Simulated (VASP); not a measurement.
# GaN (P6_3mc) in VASP: a series of runs

The runs below take GaN through relaxation of cell and atoms, with r2SCAN.

Everything below comes from runs of VASP 6.6.1. Logs are shortened: lines on timing, memory, paths and dates and some standing lists are left out, and cuts for length are marked.

### 1 The cell of the first run

It takes space group P6_3mc (No. 186, hexagonal). The conventional cell has a = 3.183 Å, b = 3.183 Å, c = 5.184 Å, α = 90.00°, β = 90.00°, γ = 120.00°. Within 2.6 Å of Ga (site symmetry 3m) lie 4 N at 1.95 Å. N (site symmetry 3m) has 4 Ga at 1.95 Å within 2.6 Å.

### 2 Relaxation of cell and atoms, r2SCAN, target pressure 7 GPa, at which the enthalpy is minimised

The input, POSCAR:

```
GaN
1.0
    3.1831025598      0.0000000000      0.0000000000
   -1.5915512799      2.7566476796      0.0000000000
    0.0000000000      0.0000000000      5.1835786652
Ga N
2 2
Direct
    0.3333333333      0.6666666667     -0.0008903619
    0.6666666667      0.3333333333      0.4991096381
    0.3333333333      0.6666666667      0.3758903619
    0.6666666667      0.3333333333      0.8758903619
```

The input, INCAR.step1:

```
PREC = Accurate
ENCUT = 600
ISMEAR = 0
SIGMA = 0.01
LREAL = F
LASPH = T
NELM = 100
GGA = PE
ALGO = Normal
EDIFF = 1E-4
LWAVE = T
LCHARG = F
```

The input, INCAR.step2:

```
PREC = Accurate
ENCUT = 600
EDIFF = 1E-7
ISMEAR = 0
SIGMA = 0.01
LREAL = F
LASPH = T
NELM = 100
ALGO = Normal
ISIF = 3
LWAVE = F
LCHARG = F
METAGGA = R2SCAN
LMIXTAU = T
IBRION = 2
NSW = 100
EDIFFG = -0.002
PSTRESS = 70.0
ISTART = 1
```

The input, KPOINTS:

```
Automatic mesh
0
Gamma
  8 8 4
```

Potentials or basis: VASP PAW PBE potentials, release 64 (Ga_d, N).

Run with:

```sh
cat potpaw_PBE.64/Ga_d/POTCAR potpaw_PBE.64/N/POTCAR > POTCAR
cp INCAR.step1 INCAR
mpirun -np 1 vasp_std > vasp.out
cp INCAR.step2 INCAR
mpirun -np 1 vasp_std > vasp.out
```

OUTCAR:

```text
PREC = Accurate
   ENCUT = 600
   EDIFF = 1E-7
   ISMEAR = 0
   LREAL = F
   LASPH = T
   NELM = 100
   ISIF = 3
   METAGGA = R2SCAN
   IBRION = 2
   NSW = 100
   EDIFFG = -0.002
   PSTRESS = 70.0
   ISTART = 1

 ion  position               nearest neighbor table
   1  0.333  0.667  0.999-   4 1.95   4 1.95   4 1.95   3 1.95
   2  0.667  0.333  0.499-   3 1.95   3 1.95   3 1.95   4 1.95
   3  0.333  0.667  0.376-   2 1.95   2 1.95   2 1.95   1 1.95
   4  0.667  0.333  0.876-   1 1.95   1 1.95   1 1.95   2 1.95

  LATTYP: Found a hexagonal cell.
 ALAT       =     3.1831025598
 C/A-ratio  =     1.6284673735

  Lattice vectors:

 A1 = (   3.1831025598,   0.0000000000,   0.0000000000)
 A2 = (  -1.5915512799,   2.7566476796,   0.0000000000)
 A3 = (   0.0000000000,   0.0000000000,   5.1835786652)

Analysis of symmetry for initial positions (statically):
=====================================================================
 Subroutine PRICEL returns:
 Original cell was already a primitive cell.

 Routine SETGRP: Setting up the symmetry group for a
 hexagonal supercell.

 Subroutine GETGRP returns: Found 12 space group operations
 (whereof  6 operations were pure point group operations)
 out of a pool of 24 trial point group operations.

The static configuration has the point symmetry C_3v.
 The point group associated with its full space group is C_6v.

Analysis of symmetry for dynamics (positions and initial velocities):
=====================================================================
 Subroutine PRICEL returns:
 Original cell was already a primitive cell.

 Routine SETGRP: Setting up the symmetry group for a
 hexagonal supercell.

 Subroutine GETGRP returns: Found 12 space group operations
 (whereof  6 operations were pure point group operations)
 out of a pool of 24 trial point group operations.

The dynamic configuration has the point symmetry C_3v.
 The point group associated with its full space group is C_6v.

 Subroutine INISYM returns: Found 12 space group operations
 (whereof  6 operations are pure point group operations),
 and found     1 'primitive' translations

----------------------------------------------------------------------------------------

                                     Primitive cell

  volume of cell :      45.4843

  direct lattice vectors                    reciprocal lattice vectors
     3.183102560  0.000000000  0.000000000     0.314158900  0.181379726  0.000000000
    -1.591551280  2.756647680  0.000000000     0.000000000  0.362759451  0.000000000
     0.000000000  0.000000000  5.183578665     0.000000000  0.000000000  0.192916914

  length of vectors
     3.183102560  3.183102560  5.183578665     0.362759451  0.362759451  0.192916914

  position of ions in fractional coordinates (direct lattice)
     0.333333333  0.666666667  0.999109638
     0.666666667  0.333333333  0.499109638
     0.333333333  0.666666667  0.375890362
     0.666666667  0.333333333  0.875890362

  ion indices of the primitive-cell ions
   primitive index   ion index
                 1           1
                 2           2
                 3           3
                 4           4

----------------------------------------------------------------------------------------

 KPOINTS: Automatic mesh

Automatic generation of k-mesh.
 Grid dimensions read from file:
 generate k-points for:    8    8    4

 Generating k-lattice:

  Cartesian coordinates                     Fractional coordinates (reciprocal lattice)
     0.039269863  0.022672466  0.000000000     0.125000000  0.000000000  0.000000000
     0.000000000  0.045344931  0.000000000     0.000000000  0.125000000  0.000000000
     0.000000000  0.000000000  0.048229229     0.000000000  0.000000000  0.250000000

  Length of vectors
     0.045344931  0.045344931  0.048229229

  Shift w.r.t. Gamma in fractional coordinates (k-lattice)
     0.000000000  0.000000000  0.000000000

 Subroutine IBZKPT returns following result:
 ===========================================

 Found     30 irreducible k-points:

[... 39 lines left out ...]
   TEBEG  =    0.0;   TEEND  =   0.0 temperature during run
   PSTRESS=   70.0 pullay stress
   NELECT =      36.0000    total number of electrons
   NUPDOWN=      -1.0000    fix difference up-down
   EMIN   =  10.00;   EMAX   =-10.00  energy-range for DOS
   EFERMI =   0.00;   METHOD = LEGACY
   ISMEAR =     0;   SIGMA  =   0.01  broadening in eV -4-tet -1-fermi 0-gaus
   EFERMI_NEDOS =   21; number of points for ismear=-14 and -15
   IALGO  =     38    algorithm
   IMIX   =      4    mixing-type and parameters
     AMIX     =   0.40;   BMIX     =  1.00
     AMIX_MAG =   1.60;   BMIX_MAG =  1.00
  volume/ion in A,a.u.               =      11.37        76.74
  Fermi-wavevector in a.u.,A,eV,Ry     =   1.514334  2.861677 31.201000  2.293209
  Thomas-Fermi vector in A             =   2.624006
   LORBIT       =      0    0 simple, 1 ext, 2 COOP (PROOUT), +10 PAW based schemes
   METAGGA = R2SCAN    functional components
   LHFCALC =     F    Hartree Fock is set to
   AEXX    =    0.0000 exact exchange contribution
   IVDW    =     0    specifies the selected vdW correction
   LEPSILON=     F    determine dielectric tensor
   LRPA    =     F    only Hartree local field effects (RPA)
 conjugate gradient relaxation of ions
 non-spin polarized calculation
 Gauss-broadening in eV      SIGMA  =   0.01
  energy-cutoff  :      600.00
  volume of cell :       45.48
 maximum number of plane-waves:      1538
 NGX is ok and might be reduce to    28

--------------------------------------- Ionic step        1  -------------------------------------------

 number of electron      35.9999996 magnetization

 Free energy of the ion-electron system (eV)
  ---------------------------------------------------
  ext. energy  EPLUGINS =         0.00000000
  ---------------------------------------------------
  free energy    TOTEN  =       -43.82212252 eV

  energy without entropy =      -43.82212252  energy(sigma->0) =      -43.82212252

------------------------ aborting loop because EDIFF is reached ----------------------------------------

  FORCE on cell =-STRESS in cart. coord.  units (eV):
  Direction    XX          YY          ZZ          XY          YZ          ZX
  --------------------------------------------------------------------------------------
  -------------------------------------------------------------------------------------
  Total        0.3097037      0.3097037      0.3320949      0.0000000      0.0000000     -0.0000000
  in kB       10.9092616     10.9092616     11.6979874      0.0000000      0.0000000     -0.0000000
  external PRESSURE =     -58.8278298 kB  Pullay stress =      70.0000000 kB
[... 265 lines left out ...]
  enthalpy is  TOTEN    =       -41.8584675154 eV   P V=        1.9327728442

--------------------------------------- Ionic step        8  -------------------------------------------

 number of electron      35.9999990 magnetization

 Free energy of the ion-electron system (eV)
  ---------------------------------------------------
  ext. energy  EPLUGINS =         0.00000000
  ---------------------------------------------------
  free energy    TOTEN  =       -43.79143874 eV

  energy without entropy =      -43.79143874  energy(sigma->0) =      -43.79143874

 E-fermi :   5.5363     XC(G=0): -12.8280

 val. band max:        5.4095416276   @ k =   0.0000   0.0000   0.0000
 cond. band min:       7.9437796636   @ k =   0.0000   0.0000   0.0000
 fundamental gap:      2.5342380359
 Fermi energy:         5.5363477317

 k-point     1 :       0.0000    0.0000    0.0000
  band No.  band energies     occupation
      1     -11.6495      2.00000
      2     -10.5583      2.00000
      3      -8.4448      2.00000
      4      -8.4281      2.00000
      5      -8.4281      2.00000
      6      -8.3536      2.00000
[... 574 lines left out ...]
      6      -8.2437      2.00000
[... 14 lines left out ...]
     21      14.0863      0.00000
     22      14.0863      0.00000

 [... further k-points ...]
[... 5 lines left out ...]
  --------------------------------------------------------------------------------------
  -------------------------------------------------------------------------------------
  Total        1.9274417      1.9274417      1.9396622      0.0000000      0.0000000      0.0000000
  in kB       69.7997076     69.7997076     70.2422597      0.0000000      0.0000000      0.0000000
  external PRESSURE =      -0.0527750 kB  Pullay stress =      70.0000000 kB
[... 19 lines left out ...]
  FREE ENERGIE OF THE ION-ELECTRON SYSTEM (eV)
  ---------------------------------------------------
  free  energy   TOTEN  =       -43.7914387401 eV

  energy  without entropy=      -43.7914387401  energy(sigma->0) =      -43.79143874

  enthalpy is  TOTEN    =       -41.8584662264 eV   P V=        1.9329725137

 reached required accuracy - stopping structural energy minimisation
```

Run time: 27 min. Hardware: 1 thread of Intel Xeon 8259CL, shared host; peak memory 0.21 GiB.

What came out:

```
Free energy                                                : -43.7914 eV
Relaxed volume                                             : 11.06 Å³/atom
Relaxed cell                                               : a = 3.154 Å, b = 3.154 Å, c = 5.137 Å, α = 90.00°, β = 90.00°, γ = 120.00°
Space group after relaxing (to 0.1 Å)                      : P6_3mc (No. 186)
Energy change on relaxing (the run minimises the enthalpy) : +7.7 meV/atom
Ionic steps                                                : 8
Pressure after relaxing                                    : 7.0 GPa
Band gap on the k mesh                                     : 2.53 eV
```

The path:
| step | energy change (eV) | largest force (eV/Å) | pressure (GPa) | volume (Å³) |
| --- | --- | --- | --- | --- |
| 1 | 0.0000 | 0.0001 | 1.12 | 45.48 |
| 2 | 0.1293 | 0.0200 | 15.14 | 42.79 |
| 3 | 0.0308 | 0.0111 | 7.02 | 44.24 |
| 4 | 0.0298 | 0.0109 | 6.90 | 44.26 |
| 5 | 0.0298 | 0.0019 | 6.90 | 44.26 |
| 6 | 0.0298 | 0.0003 | 6.90 | 44.26 |
| 7 | 0.0309 | 0.0010 | 7.13 | 44.24 |
| 8 | 0.0307 | 0.0011 | 6.99 | 44.24 |

Final structure:
```
Ga N
1.0
     3.15358    0.00000    0.00000
    -1.57679    2.73108    0.00000
     0.00000    0.00000    5.13687
Ga N
2 2
Cartesian
  0.0000 1.8207 5.1327
  1.5768 0.9104 2.5643
  0.0000 1.8207 1.9305
  1.5768 0.9104 4.4989
```

Caveat: the cell is relaxed towards a set pressure, so the run minimises the enthalpy, not the energy; the PAW data sets were made with another functional, which shifts forces and pressure a little.

### 3 Relaxation of cell and atoms, r2SCAN, target pressure 10 GPa, at which the enthalpy is minimised

POSCAR is that of step 2.

The input, INCAR.step1:

```
  ALGO = Normal
  EDIFF = 1E-4
  ENCUT = 600
  GGA = PE
  ISMEAR = 0
  LASPH = T
  LCHARG = F
  LREAL = F
  LWAVE = T
  NELM = 60
  PREC = Accurate
  SIGMA = 0.01
```

The input, INCAR.step2:

```
  ALGO = Normal
  EDIFF = 1E-6
  EDIFFG = -0.002
  ENCUT = 600
  IBRION = 2
  ISIF = 3
  ISMEAR = 0
  ISTART = 1
  LASPH = T
  LCHARG = F
  LMIXTAU = T
  LREAL = F
  LWAVE = F
  METAGGA = R2SCAN
  NELM = 60
  NSW = 100
  PREC = Accurate
  PSTRESS = 100.0
  SIGMA = 0.01
```

The input, KPOINTS:

```
k-points
0
Gamma
  8 8 4
```

Potentials or basis: VASP PAW PBE potentials, release 64 (Ga_d, N).

Run with:

```sh
cat potpaw_PBE.64/Ga_d/POTCAR potpaw_PBE.64/N/POTCAR > POTCAR
cp INCAR.step1 INCAR
mpirun -np 1 vasp_std > vasp.out
cp INCAR.step2 INCAR
mpirun -np 1 vasp_std > vasp.out
```

It took 48 min on 1 thread of Intel Xeon 8259CL, shared host; peak memory 0.22 GiB.

Results (log left out):

* Free energy: -43.7614 eV
* Relaxed volume: 10.92 Å³/atom
* Relaxed cell: a = 3.140 Å, b = 3.140 Å, c = 5.115 Å, α = 90.00°, β = 90.00°, γ = 120.00°
* Space group after relaxing (to 0.1 Å): P6_3mc (No. 186)
* Energy change on relaxing (the run minimises the enthalpy): +15.2 meV/atom
* Ionic steps: 24
* Pressure after relaxing: 10.0 GPa
* Band gap on the k mesh: 2.62 eV

Step by step:
```
step  energy change (eV)  largest force (eV/Å)  pressure (GPa)  volume (Å³)
   1              0.0000                0.0001            1.10        45.48
   2              0.2907                0.0246           23.54        41.45
   3              0.0590                0.0142            9.85        43.70
   4              0.0612                0.0144           10.35        43.67
   5              0.0532                0.0055            9.29        43.80
   6              0.0595                0.0105            9.91        43.69
   7              0.0597                0.0132            9.85        43.69
   8              0.0604                0.0130           10.04        43.68
   9              0.0601                0.0112            9.92        43.68
  10              0.0603                0.0134            9.92        43.68
  11              0.0603                0.0140            9.96        43.68
  12              0.0604                0.0038            9.96        43.68
  13              0.0604                0.0006            9.96        43.68
  14              0.0612                0.0001           10.04        43.67
  15              0.0611                0.0014           10.03        43.67
  16              0.0611                0.0026            9.99        43.67
  17              0.0611                0.0003           10.03        43.67
  18              0.0608                0.0003            9.95        43.67
  19              0.0609                0.0014            9.99        43.67
  20              0.0610                0.0015           10.02        43.67
  21              0.0605                0.0015            9.94        43.68
  22              0.0608                0.0023           10.11        43.67
  23              0.0606                0.0018            9.92        43.68
  24              0.0607                0.0002            9.99        43.67
```

Final structure:
```
Ga N
1.0
     3.13995    0.00000    0.00000
    -1.56998    2.71928    0.00000
     0.00000    0.00000    5.11494
Ga N
2 2
Direct
  0.33333 0.66667 0.99924
  0.66667 0.33333 0.49923
  0.33333 0.66667 0.37576
  0.66667 0.33333 0.87576
```

Levels at points of the mesh, in eV from the valence-band top:
```csv
k point,band 14,band 15,band 16,band 17,band 18,band 19,band 20,band 21,band 22
"(0.00, 0.00, 0.00)",-1.12,-1.12,-0.05,0.00,0.00,2.62,5.10,10.21,10.84
"(0.50, 0.00, 0.00)",-5.55,-4.49,-2.99,-2.37,-1.08,5.71,6.34,6.69,9.71
"(0.00, 0.00, 0.50)",-4.01,-0.57,-0.57,-0.57,-0.57,5.04,5.04,9.41,9.41
"(0.50, 0.00, 0.50)",-6.95,-2.11,-2.11,-2.05,-2.05,5.02,5.02,8.68,8.68
```

Caveat: the cell is relaxed towards a set pressure, so the run minimises the enthalpy, not the energy; the PAW data sets were made with another functional, which shifts forces and pressure a little.

### 4 Relaxation of cell and atoms, r2SCAN, target pressure 15 GPa, at which the enthalpy is minimised

POSCAR is that of step 3.

INCAR.step1 is that of step 3.

Changes to INCAR.step2 since step 3:

```diff
@@ -17,3 +17,3 @@
   PREC = Accurate
-  PSTRESS = 100.0
+  PSTRESS = 150.0
   SIGMA = 0.01
```

KPOINTS is that of step 3.

Run with:

```sh
cat potpaw_PBE.64/Ga_d/POTCAR potpaw_PBE.64/N/POTCAR > POTCAR
cp INCAR.step1 INCAR
mpirun -np 1 vasp_std > vasp.out
cp INCAR.step2 INCAR
mpirun -np 1 vasp_std > vasp.out
```

Run time: 51 min. Hardware: 1 thread of Intel Xeon 8259CL, shared host; peak memory 0.22 GiB.

It converged, with:

| Item | Value |
| --- | --- |
| Free energy | -43.6935 eV |
| Relaxed volume | 10.70 Å³/atom |
| Relaxed cell | a = 3.119 Å, b = 3.119 Å, c = 5.080 Å, α = 90.00°, β = 90.00°, γ = 120.00° |
| Space group after relaxing (to 0.1 Å) | P6_3mc (No. 186) |
| Energy change on relaxing (the run minimises the enthalpy) | +32.2 meV/atom |
| Ionic steps | 22 |
| Pressure after relaxing | 15.0 GPa |
| Band gap on the k mesh | 2.76 eV |

Step by step:
```
step  energy change (eV)  largest force (eV/Å)  pressure (GPa)  volume (Å³)
   1              0.0000                0.0001            1.10        45.48
   2              0.7224                0.0460           41.09        39.29
   3              0.1237                0.0174           14.67        42.85
   4              0.1285                0.0176           15.00        42.80
   5              0.1334                0.0178           15.31        42.75
   6              0.1228                0.0122           14.62        42.86
   7              0.1289                0.0052           15.00        42.80
   8              0.1287                0.0027           15.01        42.80
   9              0.1257                0.0040           14.79        42.83
  10              0.1285                0.0045           15.05        42.80
  11              0.1271                0.0001           14.89        42.81
  12              0.1280                0.0029           14.97        42.81
  13              0.1281                0.0034           14.97        42.80
  14              0.1283                0.0052           14.96        42.80
  15              0.1296                0.0003           15.06        42.79
  16              0.1293                0.0034           14.96        42.79
  17              0.1295                0.0003           15.02        42.79
  18              0.1295                0.0005           15.04        42.79
  19              0.1283                0.0017           14.91        42.80
  20              0.1291                0.0024           15.17        42.79
  21              0.1286                0.0015           14.97        42.80
  22              0.1287                0.0017           14.99        42.80
```

Final structure:
```cif
data_structure
_symmetry_space_group_name_H-M 'P 1'
_symmetry_Int_Tables_number 1
_cell_length_a 3.1190
_cell_length_b 3.1190
_cell_length_c 5.0799
_cell_angle_alpha 90.000
_cell_angle_beta 90.000
_cell_angle_gamma 120.000
_cell_volume 42.80
loop_
_atom_site_label
_atom_site_type_symbol
_atom_site_fract_x
_atom_site_fract_y
_atom_site_fract_z
_atom_site_occupancy
Ga1 Ga 0.33333 0.66667 0.99922 1
Ga2 Ga 0.66667 0.33333 0.49922 1
N1 N 0.33333 0.66667 0.37578 1
N2 N 0.66667 0.33333 0.87578 1
```

Levels at points of the mesh, in eV from the valence-band top:
```tsv
k point	band 16	band 17	band 18	band 19	band 20	band 21
(0.00, 0.00, 0.00)	-0.05	0.00	0.00	2.76	5.23	10.33
(0.50, 0.00, 0.00)	-3.06	-2.43	-1.11	5.77	6.43	6.79
(0.00, 0.00, 0.50)	-0.59	-0.59	-0.59	5.18	5.18	9.52
(0.50, 0.00, 0.50)	-2.17	-2.09	-2.09	5.09	5.09	8.82
```

Caveat: the cell is relaxed towards a set pressure, so the run minimises the enthalpy, not the energy; the PAW data sets were made with another functional, which shifts forces and pressure a little.

### 5 The runs side by side

| cell | gap on the mesh (eV) | pressure (GPa) |
| --- | --- | --- |
| relaxed to 7 GPa | 2.53 | 7.0 |
| relaxed to 10 GPa | 2.62 | 10.0 |
| relaxed to 15 GPa | 2.76 | 15.0 |

Alike in all rows: task relaxation of cell and atoms; level r2SCAN; potentials or basis VASP PAW PBE potentials, release 64 (Ga_d, N); no spin polarisation; k mesh 8 × 8 × 4; cutoff (eV) 600; smearing gaussian 0.01 eV.

Caveats: the cell is relaxed towards a set pressure, so the run minimises the enthalpy, not the energy; the PAW data sets were made with another functional, which shifts forces and pressure a little.

Absolute energies hang on the potentials; compare differences alone.
